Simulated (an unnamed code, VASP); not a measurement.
Two plane-wave programs on PbO2

```
Pb O
1.0
     3.22666    0.00000    0.00000
    -1.61333    2.79437    0.00000
     0.00000    0.00000   29.16054
Pb O
1 2
Direct
  0.33333 0.66667 0.30864
  0.66667 0.33333 0.35214
  0.66667 0.33333 0.26513
```

Alike in both runs: task single point; functional r2SCAN; k mesh 12 × 12 × 1; occupations fermi-dirac, width 0.02 eV; no spin polarisation.

|  | VASP | unnamed code |
| --- | --- | --- |
| version | VASP 6.6.1 | unnamed code |
| potentials or method | VASP PAW PBE potentials, release 64 (Pb_d, O) | plane waves, PAW |
| plane-wave cutoff (eV) | 520 | 500 |
| valence electrons in the cell | 26 | 26 |

```csv
,VASP,unnamed code,unnamed code less VASP
rms of the force components (eV/Å),0.044,0.002,-0.0419
```

VASP's potentials were made for PBE, not for r2SCAN. Atom by atom the forces differ by 0.046 eV/Å (rms over components).

Neither program's run includes spin-orbit coupling.

Cost of the runs:

|  | VASP | unnamed code |
| --- | --- | --- |
| wall time | not given | 16 s |
| run on | 1 core | 2 threads |
| processor | Intel Xeon Platinum 8559C (Emerald Rapids) | Arm Neoverse V1 |
| launch command | `mpirun -np 1 vasp_std > vasp.out` | `dft run input.yaml --threads 2 --pin off --max-ram 2764MiB --backend cpu --events-out ev --progress --plain --runs-dir out` |

Each run was timed once on a host shared with other jobs, which can slow it. A time includes anything else that the run computed. The unnamed code was a development build.
